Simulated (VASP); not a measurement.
# NbSnS4 (R-3m) in VASP: single point with PBE

Aim: the single point of NbSnS4 with PBE.

Everything below comes from runs of VASP 6.6.1. Logs are shortened: lines on timing, memory, paths and dates and some standing lists are left out, and cuts for length are marked.

### Step 1. The cell of the first run

Symmetry: R-3m, No. 166, trigonal system. The conventional cell has a = 4.456 Å, b = 4.456 Å, c = 22.529 Å, α = 90.00°, β = 90.00°, γ = 120.00°. Nb (site symmetry -3m) has 8 S at 2.46 to 2.59 Å within 3.2 Å. Within 3.8 Å of Sn (site symmetry -3m) lie 8 S at 2.88 to 3.43 Å. Within 3.2 Å of S (site symmetry 3m) lie 1 Nb at 2.46 Å and 3 Sn at 2.88 Å. S (site symmetry 3m) has 3 Nb at 2.59 Å and 6 S at 2.65 to 3.34 Å and 1 Sn at 3.43 Å within 3.5 Å.

The cell was generated, and may not be a known phase.

### Step 2. Single point, PBE

INCAR

```
ALGO = Normal
EDIFF = 1E-6
ENCUT = 520
GGA = PE
ISIF = 2
ISMEAR = 0
LASPH = True
LCHARG = True
LELF = True
LREAL = False
LVHAR = True
LWAVE = False
NBANDS = 34
NELM = 60
PREC = Accurate
SIGMA = 0.1
```

KPOINTS

```
k-points
0
Gamma
  12 12 12
```

POSCAR

```
NbSnS4
1.0
    2.2280520320      1.2863664404      7.5095675890
   -2.2280520320      1.2863664404      7.5095675890
    0.0000000000     -2.5727328808      7.5095675890
Nb Sn S
1 1 4
Direct
    0.5000000000      0.5000000000      0.5000000000
    0.0000000000      0.0000000000      0.0000000000
    0.3908873113      0.3908873113      0.3908873113
    0.8475913671      0.8475913671      0.8475913671
    0.1524086329      0.1524086329      0.1524086329
    0.6091126887      0.6091126887      0.6091126887
```

Potentials or basis: VASP PAW PBE potentials, release 64 (Nb_sv, Sn_d, S).

Launch:

```console
$ cat potpaw_PBE.64/Nb_sv/POTCAR potpaw_PBE.64/Sn_d/POTCAR potpaw_PBE.64/S/POTCAR > POTCAR
$ mpirun -np 1 vasp_std > vasp.out
```

OUTCAR:

```text
EDIFF = 1E-6
   ENCUT = 520
   GGA = PE
   ISIF = 2
   ISMEAR = 0
   LASPH = True
   LREAL = False
   NELM = 60
   PREC = Accurate

 ion  position               nearest neighbor table
   1  0.500  0.500  0.500-   3 2.46   6 2.46   5 2.59   4 2.59   5 2.59   5 2.59   4 2.59   4 2.59

   2  0.000  0.000  0.000-   6 2.88   3 2.88   6 2.88   6 2.88   3 2.88   3 2.88
   3  0.391  0.391  0.391-   1 2.46   2 2.88   2 2.88   2 2.88
   4  0.848  0.848  0.848-   1 2.59   1 2.59   1 2.59   5 2.65   5 2.65   5 2.65
   5  0.152  0.152  0.152-   1 2.59   1 2.59   1 2.59   4 2.65   4 2.65   4 2.65
   6  0.609  0.609  0.609-   1 2.46   2 2.88   2 2.88   2 2.88

  LATTYP: Found a trigonal (rhomboedric) cell.
 ALAT       =     7.9380450899
 COS(alpha) =     0.8424372579

  Lattice vectors:

 A1 = (   2.2280520320,   1.2863664404,   7.5095675890)
 A2 = (  -2.2280520320,   1.2863664404,   7.5095675890)
 A3 = (   0.0000000000,  -2.5727328808,   7.5095675890)

Analysis of symmetry for initial positions (statically):
=====================================================================
 Subroutine PRICEL returns:
 Original cell was already a primitive cell.

 Routine SETGRP: Setting up the symmetry group for a
 trigonal (rhombohedral) supercell.

 Subroutine GETGRP returns: Found 12 space group operations
 (whereof 12 operations were pure point group operations)
 out of a pool of 12 trial point group operations.

The static configuration has the point symmetry D_3d.

Analysis of symmetry for dynamics (positions and initial velocities):
=====================================================================
 Subroutine PRICEL returns:
 Original cell was already a primitive cell.

 Routine SETGRP: Setting up the symmetry group for a
 trigonal (rhombohedral) supercell.

 Subroutine GETGRP returns: Found 12 space group operations
 (whereof 12 operations were pure point group operations)
 out of a pool of 12 trial point group operations.

The dynamic configuration has the point symmetry D_3d.

 Subroutine INISYM returns: Found 12 space group operations
 (whereof 12 operations are pure point group operations),
 and found     1 'primitive' translations

----------------------------------------------------------------------------------------

                                     Primitive cell

  volume of cell :     129.1386

  direct lattice vectors                    reciprocal lattice vectors
     2.228052032  1.286366440  7.509567589     0.224411276  0.129563911  0.044387820
    -2.228052032  1.286366440  7.509567589    -0.224411276  0.129563911  0.044387820
     0.000000000 -2.572732881  7.509567589     0.000000000 -0.259127821  0.044387820

  length of vectors
     7.938045090  7.938045090  7.938045090     0.262902085  0.262902085  0.262902085

  position of ions in fractional coordinates (direct lattice)
     0.500000000  0.500000000  0.500000000
     0.000000000  0.000000000  0.000000000
     0.390887311  0.390887311  0.390887311
     0.847591367  0.847591367  0.847591367
     0.152408633  0.152408633  0.152408633
     0.609112689  0.609112689  0.609112689

  ion indices of the primitive-cell ions
   primitive index   ion index
                 1           1
                 2           2
                 3           3
                 4           4
                 5           5
                 6           6

----------------------------------------------------------------------------------------

 KPOINTS: k-points

Automatic generation of k-mesh.
 Grid dimensions read from file:
 generate k-points for:   12   12   12

 Generating k-lattice:

  Cartesian coordinates                     Fractional coordinates (reciprocal lattice)
     0.018700940  0.010796993  0.003698985     0.083333333  0.000000000  0.000000000
    -0.018700940  0.010796993  0.003698985     0.000000000  0.083333333  0.000000000
     0.000000000 -0.021593985  0.003698985     0.000000000  0.000000000  0.083333333

  Length of vectors
     0.021908507  0.021908507  0.021908507

  Shift w.r.t. Gamma in fractional coordinates (k-lattice)
     0.000000000  0.000000000  0.000000000

 Subroutine IBZKPT returns following result:
 ===========================================

 Found    189 irreducible k-points:

 Following reciprocal coordinates:
            Coordinates               Weight
  0.000000  0.000000  0.000000      1.000000
  0.083333  0.000000 -0.000000      6.000000
  0.166667  0.000000 -0.000000      6.000000
  0.250000  0.000000 -0.000000      6.000000
  0.333333  0.000000  0.000000      6.000000
  0.416667  0.000000  0.000000      6.000000
[... 16 lines left out ...]
  0.500000  0.166667  0.000000     12.000000
 -0.416667  0.166667  0.000000     12.000000
 [... further k-points ...]
   k-points           NKPTS =    189   k-points in BZ     NKDIM =    189   number of bands    NBANDS=     34
   number of dos      NEDOS =    301   number of ions     NIONS =      6
   total plane-waves  NPLWV = 216000
   dimension x,y,z NGX =    60 NGY =   60 NGZ =   60
   dimension x,y,z NGXF=   120 NGYF=  120 NGZF=  120
   ions per type =               1   1   4
   NGX,Y,Z   is equivalent  to a cutoff of  12.57, 12.57, 12.57 a.u.
   NGXF,Y,Z  is equivalent  to a cutoff of  25.13, 25.13, 25.13 a.u.
 SYSTEM =  unknown system
   PREC   = accura    normal or accurate (medium, high low for compatibility)
   ISTART =      0    job   : 0-new  1-cont  2-samecut
   ICHARG =      2    charge: 1-file 2-atom 10-const
   ISPIN  =      1    spin polarized calculation?
   LNONCOLLINEAR =      F non collinear calculations
   LSORBIT =      F    spin-orbit coupling
   LASPH  =      T    aspherical Exc in radial PAW
   ENCUT  =  520.0 eV  38.22 Ry    6.18 a.u.  14.76 14.76 14.76*2*pi/ulx,y,z
   NELM   =     60;   NELMIN=  2; NELMDL= -5     # of ELM steps
   EDIFF  = 0.1E-05   stopping-criterion for ELM
   LREAL  =      F    real-space projection
   EDIFFG = 0.1E-04   stopping-criterion for IOM
   NSW    =      0    number of steps for IOM
   IBRION =     -1    ionic relax: 0-MD 1-quasi-New 2-CG
   NFREE  =      0    steps in history (QN), initial steepest desc. (CG)
   ISIF   =      2    stress and relaxation
   ISYM   =      2    0-nonsym 1-usesym 2-fastsym
   POTIM  = 0.5000    time-step for ionic-motion
   TEBEG  =    0.0;   TEEND  =   0.0 temperature during run
   PSTRESS=    0.0 pullay stress
   NELECT =      51.0000    total number of electrons
   NUPDOWN=      -1.0000    fix difference up-down
   EMIN   =  10.00;   EMAX   =-10.00  energy-range for DOS
   EFERMI =   0.00;   METHOD = LEGACY
   ISMEAR =     0;   SIGMA  =   0.10  broadening in eV -4-tet -1-fermi 0-gaus
   EFERMI_NEDOS =   21; number of points for ismear=-14 and -15
   IALGO  =     38    algorithm
   IMIX   =      4    mixing-type and parameters
     AMIX     =   0.40;   BMIX     =  1.00
     AMIX_MAG =   1.60;   BMIX_MAG =  1.00
  volume/ion in A,a.u.               =      21.52       145.25
  Fermi-wavevector in a.u.,A,eV,Ry     =   1.201101  2.269752 19.628354  1.442643
  Thomas-Fermi vector in A             =   2.336919
   LORBIT       =      0    0 simple, 1 ext, 2 COOP (PROOUT), +10 PAW based schemes
   GGA     = PE    functional components
   LHFCALC =     F    Hartree Fock is set to
   AEXX    =    0.0000 exact exchange contribution
   IVDW    =     0    specifies the selected vdW correction
   LEPSILON=     F    determine dielectric tensor
   LRPA    =     F    only Hartree local field effects (RPA)
 non-spin polarized calculation
 Gauss-broadening in eV      SIGMA  =   0.10
  energy-cutoff  :      520.00
  volume of cell :      129.14
 maximum number of plane-waves:      3508
   NGX = 29   NGY = 29   NGZ = 29

 number of electron      51.0000003 magnetization

 Free energy of the ion-electron system (eV)
  ---------------------------------------------------
  ext. energy  EPLUGINS =         0.00000000
  ---------------------------------------------------
  free energy    TOTEN  =       -33.31239178 eV

  energy without entropy =      -33.29738169  energy(sigma->0) =      -33.30488674

 E-fermi :   5.8964     XC(G=0):  -9.9544

 val. band max:        5.8907488905   @ k =  -0.4167   0.3333   0.1667
 cond. band min:       5.9103878098   @ k =  -0.4167   0.5000   0.1667
 fundamental gap:      0.0196389193
 Fermi energy:         5.8964398812

 k-point     1 :       0.0000    0.0000    0.0000
  band No.  band energies     occupation
      1     -49.7435      2.00000
      2     -25.8981      2.00000
      3     -25.7202      2.00000
      4     -25.7202      2.00000
      5     -15.4588      2.00000
      6     -15.4480      2.00000
[... 26 lines left out ...]
     33      10.1090      0.00000
     34      10.1090      0.00000

 k-point     2 :       0.0833    0.0000   -0.0000
  band No.  band energies     occupation
      1     -49.7434      2.00000
      2     -25.8980      2.00000
      3     -25.7223      2.00000
      4     -25.7206      2.00000
      5     -15.4584      2.00000
      6     -15.4487      2.00000
[... 26 lines left out ...]
     33      10.1165      0.00000
     34      10.1559      0.00000

 k-point     3 :       0.1667    0.0000   -0.0000
  band No.  band energies     occupation
      1     -49.7433      2.00000
      2     -25.8977      2.00000
      3     -25.7280      2.00000
      4     -25.7218      2.00000
      5     -15.4573      2.00000
      6     -15.4505      2.00000
[... 26 lines left out ...]
     33      10.1811      0.00000
     34      10.3816      0.00000
[... 704 lines left out ...]
 k-point    23 :       0.5000    0.1667    0.0000
  band No.  band energies     occupation
      1     -49.7427      2.00000
      2     -25.8962      2.00000
      3     -25.7469      2.00000
      4     -25.7307      2.00000
      5     -15.4570      2.00000
      6     -15.4525      2.00000
[... 26 lines left out ...]
     33      10.7559      0.00000
     34      11.2443      0.00000

 k-point    24 :      -0.4167    0.1667    0.0000
  band No.  band energies     occupation
      1     -49.7427      2.00000
      2     -25.8961      2.00000
      3     -25.7483      2.00000
      4     -25.7315      2.00000
      5     -15.4575      2.00000
      6     -15.4521      2.00000
[... 26 lines left out ...]
     33      10.8268      0.00000
     34      11.2463      0.00000

 [... further k-points ...]

------------------------ aborting loop because EDIFF is reached ----------------------------------------

  FORCE on cell =-STRESS in cart. coord.  units (eV):
  Direction    XX          YY          ZZ          XY          YZ          ZX
  --------------------------------------------------------------------------------------
  -------------------------------------------------------------------------------------
  Total       -0.1578185     -0.1578185     -0.1286084      0.0000000      0.0000000      0.0000000
  in kB       -1.9579985     -1.9579985     -1.5955993      0.0000000      0.0000000      0.0000000
  external PRESSURE =      -1.8371988 kB  Pullay stress =       0.0000000 kB

 VOLUME and BASIS-vectors are now :
 -----------------------------------------------------------------------------
  energy-cutoff  :      520.00
  volume of cell :      129.14
      direct lattice vectors                 reciprocal lattice vectors
     2.228052032  1.286366440  7.509567589     0.224411276  0.129563911  0.044387820
    -2.228052032  1.286366440  7.509567589    -0.224411276  0.129563911  0.044387820
     0.000000000 -2.572732881  7.509567589     0.000000000 -0.259127821  0.044387820

 POSITION                                       TOTAL-FORCE (eV/Angst)
 -----------------------------------------------------------------------------------
      0.00000      0.00000     11.26435         0.000000      0.000000      0.000000
      0.00000      0.00000      0.00000        -0.000000      0.000000     -0.000000
      0.00000      0.00000      8.80618        -0.000000     -0.000000      0.016144
      0.00000      0.00000     19.09513        -0.000000      0.000000     -0.009414
      0.00000      0.00000      3.43357        -0.000000     -0.000000      0.009414
      0.00000      0.00000     13.72252        -0.000000      0.000000     -0.016144
 -----------------------------------------------------------------------------------
    total drift:                               -0.000000      0.000000      0.000000

  FREE ENERGIE OF THE ION-ELECTRON SYSTEM (eV)
  ---------------------------------------------------
  free  energy   TOTEN  =       -33.3123917835 eV

  energy  without entropy=      -33.2973816936  energy(sigma->0) =      -33.30488674
```

Run time: 68 min. Hardware: 1 thread of Intel Xeon 8259CL, shared host; peak memory 1.1 GiB.

Results:

| Quantity | Value |
| --- | --- |
| Free energy | -33.3124 eV |
| Pressure | -0.2 GPa |
| Largest force | 0.016 eV/Å |
| Band gap on the k mesh | zero (an odd number of electrons rules out a gap without spin polarisation) |

Forces in eV/Å, atoms in the order of the input:
```
Nb   0.000  0.000  0.000
Sn   0.000  0.000  0.000
S    0.000  0.000  0.016
S    0.000  0.000 -0.009
S    0.000  0.000  0.009
S    0.000  0.000 -0.016
```

Caveat: spin-orbit coupling is left out, which moves the levels of the heavy elements; an odd number of electrons without spin polarisation forces a metal; a magnetic or distorted state may lie lower.
